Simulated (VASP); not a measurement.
Write the native input for VASP 6.6.1 that does the following.

```yaml
Task: electric field gradients
Functional: PBE
Potentials_or_basis: VASP PAW PBE potentials, release 64 (Ca_sv)
Cutoff: 520 eV
k_mesh: 11 × 11 × 11
Occupations: fermi-dirac, width 0.05 eV
Spin: no spin polarisation
Dipole_correction: no
Further_INCAR_settings: ALGO = Normal; EDIFF = 1e-08; NBANDS = 17
```

The structure of Ca lies in POSCAR:

```
Ca
1.0
    0.0000000000      4.2597096006      4.3881377309
    4.2597096006      0.0000000000      4.3881377309
    4.2597096006      4.2597096006      0.0000000000
Ca
2
Direct
    0.0000000000      0.0000000000      0.0000000000
    0.2500000000      0.2500000000      0.2500000000
```

This cell differs from its parent crystal: z stretched by +2 % at fixed volume.

The input as run:

INCAR

```
  ALGO = Normal
  EDIFF = 1E-8
  ENCUT = 520
  GGA = PE
  ISIF = 2
  ISMEAR = -1
  LASPH = T
  LCHARG = F
  LEFG = T
  LREAL = F
  LWAVE = F
  NBANDS = 17
  NELM = 80
  PREC = Accurate
  SIGMA = 0.05
```

KPOINTS

```
k-points
0
Gamma
  11 11 11
```

Potentials or basis: VASP PAW PBE potentials, release 64 (Ca_sv).

Command:

```bash
$ cat potpaw_PBE.64/Ca_sv/POTCAR > POTCAR
$ mpirun -np 1 vasp_std > vasp.out
```

Results of the run:

- Pressure: 0.0 GPa
- Band gap on the k mesh: zero (bands 10 and 11 overlap by 0.80 eV)
- Largest electric field gradient by atom: Ca -0.8 V/Å²

Caveat: without QUAD_EFG the Cq values of the log hold for a quadrupole moment of 1 mb, not for the nuclei.

Run time: 5.2 min on 1 thread of Intel(R) Xeon(R) Platinum 8559C (Emerald Rapids), on a shared host, peak memory 0.51 GiB.
